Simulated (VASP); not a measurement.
# Al15N15O (a cell with a defect) in VASP: notebook, part 2 of 2

VASP 6.6.1.

### 4 Single point, r2SCAN, collinear spin

POSCAR

```
Al15N15O
1.0
    6.2595139128      0.0000000578      0.0000000000
   -3.1297570064      5.4208980350      0.0000000000
    0.0000000000      0.0000000000     10.0348065929
Al O N
15 1 15
Direct
    0.3339123795      0.1683018025      0.2517760681
    0.3369962463      0.1662624925      0.7511146112
    0.1673217804      0.3356418593      1.0004185739
    0.3394946221      0.6696261860      0.2519266031
    0.1714819036      0.8354260705      0.4981343096
    0.3385648692      0.6758112882      0.7479443652
    0.1674906643      0.8345954502      1.0013803480
    0.8319788318      0.1623902215      0.2511249460
    0.6666813861      0.3312279981      0.4981366181
    0.8279957865      0.1650328994      0.7479241860
    0.6678430960      0.3355040973      1.0012595438
    0.8356523273      0.6668119480      0.2488670953
    0.6723335759      0.8280449870      0.5026429229
    0.8362514021      0.6673505895      0.7499191331
    0.6692843362      0.8336600688      0.9985635055
    0.3421019599      0.1605606561      0.4355078944
    0.1686986783      0.3329767961      0.1919601994
    0.3333924827      0.1690216681      0.9410079291
    0.1691380412      0.3353294900      0.7131641158
    0.3604773803      0.7074748613      0.4355281913
    0.1705840326      0.8346176374      0.1902835406
    0.3338025482      0.6706717128      0.9394790556
    0.1701864340      0.8372068043      0.6875606985
    0.7918554252      0.1394290798      0.4347417453
    0.6675407753      0.3320620738      0.1900639439
    0.8320667495      0.1694248868      0.9393481078
    0.6663166272      0.3331140239      0.6874519800
    0.8374463252      0.6648825438      0.4391098873
    0.6712807745      0.8302606496      0.1859020815
    0.8350366376      0.6680176348      0.9388764105
    0.6713684472      0.8323485134      0.6923063341
```

INCAR.step1

```
SYSTEM = Al15N15O
ALGO = Normal
EDIFF = 1E-4
ENCUT = 520
GGA = PE
ISMEAR = -1
ISPIN = 2
LASPH = .True.
LCHARG = .False.
LREAL = Auto
LWAVE = .True.
MAGMOM = 0 0 0 0 0 0 0 0 0 0 0 0 0 0 0 0.02 0.03 0.04 0.63 0.35 0.01 0.05 0 0.38 0.01 0.06 0 0.01 0 0 0
NBANDS = 88
NELM = 150
NUPDOWN = 2.0
PREC = Accurate
SIGMA = 0.01
```

INCAR.step2

```
SYSTEM = Al15N15O
ALGO = Normal
EDIFF = 1E-6
ENCUT = 520
ISIF = 2
ISMEAR = -1
ISPIN = 2
ISTART = 1
LASPH = .True.
LCHARG = .False.
LMIXTAU = .True.
LORBIT = 11
LREAL = Auto
LWAVE = .False.
MAGMOM = 0 0 0 0 0 0 0 0 0 0 0 0 0 0 0 0.02 0.03 0.04 0.63 0.35 0.01 0.05 0 0.38 0.01 0.06 0 0.01 0 0 0
METAGGA = R2SCAN
NBANDS = 88
NELM = 150
NUPDOWN = 2.0
PREC = Accurate
SIGMA = 0.01
```

KPOINTS

```
Automatic mesh
0
Gamma
  1 1 1
  0.25 0.25 0.25
```

Potentials or basis: VASP PAW PBE potentials, release 64 (Al, O, N).

On the command line:

```
$ cat potpaw_PBE.64/Al/POTCAR potpaw_PBE.64/O/POTCAR potpaw_PBE.64/N/POTCAR > POTCAR
$ cp INCAR.step1 INCAR
$ mpirun -np 1 vasp_std > vasp.out
$ cp INCAR.step2 INCAR
$ mpirun -np 1 vasp_std > vasp.out
```

OUTCAR:

```text
SYSTEM = Al15N15O
   EDIFF = 1E-6
   ENCUT = 520
   ISIF = 2
   ISMEAR = -1
   ISPIN = 2
   ISTART = 1
   LASPH = .True.
   LORBIT = 11
   LREAL = Auto
   METAGGA = R2SCAN
   NELM = 150
   NUPDOWN = 2.0
   PREC = Accurate

 ion  position               nearest neighbor table
   1  0.334  0.168  0.252-  16 1.85  17 1.89  21 1.91  25 1.91   9 3.06   5 3.06   7 3.10  11 3.10
                             3 3.10   4 3.12   8 3.12  12 3.13  12 3.13   8 3.14   4 3.14
   2  0.337  0.166  0.751-  19 1.87  23 1.89  27 1.90  18 1.91   6 3.08  10 3.08  11 3.09   7 3.09
                             3 3.10   9 3.10   5 3.11  14 3.13  14 3.13  10 3.18   6 3.18
   3  0.167  0.336  0.000-  18 1.90  22 1.92  26 1.92  17 1.92   8 3.10   2 3.10   1 3.10   4 3.11
                             7 3.12  11 3.13  15 3.13  15 3.13  10 3.13  11 3.13   6 3.13   7 3.14
   4  0.339  0.670  0.252-  20 1.85  21 1.91  29 1.92  17 1.92   5 3.06   8 3.08  13 3.10   3 3.11
                             7 3.11  15 3.11  12 3.11   1 3.12   1 3.14  12 3.15   8 3.18
[... 1277 lines left out ...]
 -----------------------------------------------------------------------------------
    total drift:                               -0.001888     -0.002257     -0.019437

  FREE ENERGIE OF THE ION-ELECTRON SYSTEM (eV)
  ---------------------------------------------------
  free  energy   TOTEN  =      -295.6439007048 eV

  energy  without entropy=     -295.6439007048  energy(sigma->0) =     -295.64390070

 total charge

# of ion       s       p       d       tot
------------------------------------------
    1        0.365   0.424   0.000   0.789
    2        0.375   0.449   0.000   0.823
    3        0.367   0.429   0.000   0.796
    4        0.371   0.438   0.000   0.810
    5        0.365   0.432   0.000   0.797
    6        0.373   0.444   0.000   0.817
[... 23 lines left out ...]
   30        1.236   2.644   0.000   3.880
   31        1.236   2.657   0.000   3.893
--------------------------------------------------
tot         25.741  49.417   0.000  75.158

 magnetization (x)

# of ion       s       p       d       tot
------------------------------------------
    1       -0.000  -0.000   0.000  -0.000
    2       -0.003  -0.005   0.000  -0.009
    3        0.001  -0.001   0.000   0.000
    4       -0.002  -0.002   0.000  -0.004
    5       -0.002  -0.002   0.000  -0.004
    6       -0.003  -0.006   0.000  -0.009
[... 23 lines left out ...]
   30       -0.000  -0.000   0.000  -0.000
   31       -0.001  -0.000   0.000  -0.001
--------------------------------------------------
tot          0.036   1.340   0.000   1.377
```

OUTCAR.step1:

```text
SYSTEM = Al15N15O
   EDIFF = 1E-4
   ENCUT = 520
   GGA = PE
   ISMEAR = -1
   ISPIN = 2
   LASPH = .True.
   LREAL = Auto
[... 1264 lines left out ...]
      0.00413      3.66350      7.50548         0.097333     -0.143367      0.064249
[... 23 lines left out ...]
      3.13619      3.62126      9.42144         0.168712     -0.098886      0.010751
      1.59739      4.51208      6.94716        -0.164587      0.081245     -0.165264
 -----------------------------------------------------------------------------------
    total drift:                               -0.003778     -0.003860      0.008660

  FREE ENERGIE OF THE ION-ELECTRON SYSTEM (eV)
  ---------------------------------------------------
  free  energy   TOTEN  =      -229.5720653087 eV

  energy  without entropy=     -229.5720653020  energy(sigma->0) =     -229.57206531
```

OSZICAR.step1:

```text
N       E                     dE             d eps       ncg     rms          rms(c)
DAV:   1     0.543057112873E+03    0.54306E+03   -0.58668E+04  2112   0.129E+03
DAV:   2    -0.207238264655E+03   -0.75030E+03   -0.72246E+03  2672   0.267E+02
DAV:   3    -0.261658304731E+03   -0.54420E+02   -0.53982E+02  2592   0.755E+01
DAV:   4    -0.262530298930E+03   -0.87199E+00   -0.86936E+00  2608   0.103E+01
DAV:   5    -0.262550280754E+03   -0.19982E-01   -0.19961E-01  2616   0.153E+00    0.329E+01
DAV:   6    -0.229529646137E+03    0.33021E+02   -0.13143E+02  2496   0.327E+01    0.119E+01
DAV:   7    -0.229660676400E+03   -0.13103E+00   -0.51421E+00  2512   0.753E+00    0.789E+00
DAV:   8    -0.229552236935E+03    0.10844E+00   -0.75988E-01  2656   0.369E+00    0.285E+00
DAV:   9    -0.229562842443E+03   -0.10606E-01   -0.20541E-01  2568   0.211E+00    0.955E-01
DAV:  10    -0.229567852965E+03   -0.50105E-02   -0.82270E-02  2624   0.989E-01    0.554E-01
DAV:  11    -0.229570035940E+03   -0.21830E-02   -0.13231E-02  2592   0.506E-01    0.310E-01
DAV:  12    -0.229571510954E+03   -0.14750E-02   -0.34247E-03  2504   0.208E-01    0.177E-01
DAV:  13    -0.229572014967E+03   -0.50401E-03   -0.12996E-03  2488   0.141E-01    0.560E-02
DAV:  14    -0.229572065309E+03   -0.50342E-04   -0.31361E-04  1992   0.704E-02
   1 F= -.22957207E+03 E0= -.22957207E+03  d E =-.678499E-08  mag=     1.9999
```

Run time: 26 min. Hardware: 1 thread of AMD EPYC 9R45 (Zen 5), shared host; peak memory 0.78 GiB.

What came out:

```
Free energy                                           : -295.6439 eV
Pressure                                              : -4.2 GPa
Largest force                                         : 0.507 eV/Å
Net moment                                            : 2.00 μB per cell
Site moments                                          : Al -0.00, -0.01, +0.00 (each value once); O +0.02; N +0.01, +0.04, +0.54, +0.35, -0.00, +0.37, +0.00 (each value once) μB
Valence electrons inside the program's atomic spheres : Al 0.79, 0.82, 0.80, 0.81, 0.84 (each value once); O 5.14; N 3.86, 3.87, 3.75, 3.81, 3.88, 3.89 (each value once)
```

Forces in eV/Å, atoms in the order of the input:
```
Al   0.059 -0.031  0.041
Al   0.273 -0.148  0.050
Al  -0.130  0.057  0.110
Al   0.067 -0.150 -0.149
Al  -0.196  0.222 -0.005
Al   0.109  0.049  0.162
Al  -0.061  0.070  0.026
Al   0.158  0.006 -0.120
Al  -0.249  0.026 -0.019
Al   0.018 -0.107  0.151
Al  -0.075  0.015  0.016
Al   0.127 -0.075  0.003
Al   0.119 -0.047  0.177
Al   0.109 -0.080  0.029
Al  -0.152  0.088  0.024
O    0.426 -0.272 -0.046
N   -0.188  0.124 -0.023
N    0.166 -0.081 -0.127
N   -0.224  0.078 -0.058
N   -0.059 -0.155 -0.026
N   -0.187  0.072  0.025
N    0.149 -0.113 -0.107
N   -0.133  0.092  0.039
N    0.098  0.201  0.009
N   -0.149  0.109  0.034
N    0.198 -0.090 -0.077
N   -0.154  0.074  0.053
N    0.065 -0.041 -0.011
N   -0.179  0.120  0.032
N    0.172 -0.102 -0.033
N   -0.178  0.090 -0.178
```

Caveat: the k points lie up to 0.58 Å⁻¹ apart; the PAW data sets were made with another functional, which shifts forces and pressure a little; the total moment is fixed, so each spin has its own Fermi level and the state may be an excited one.
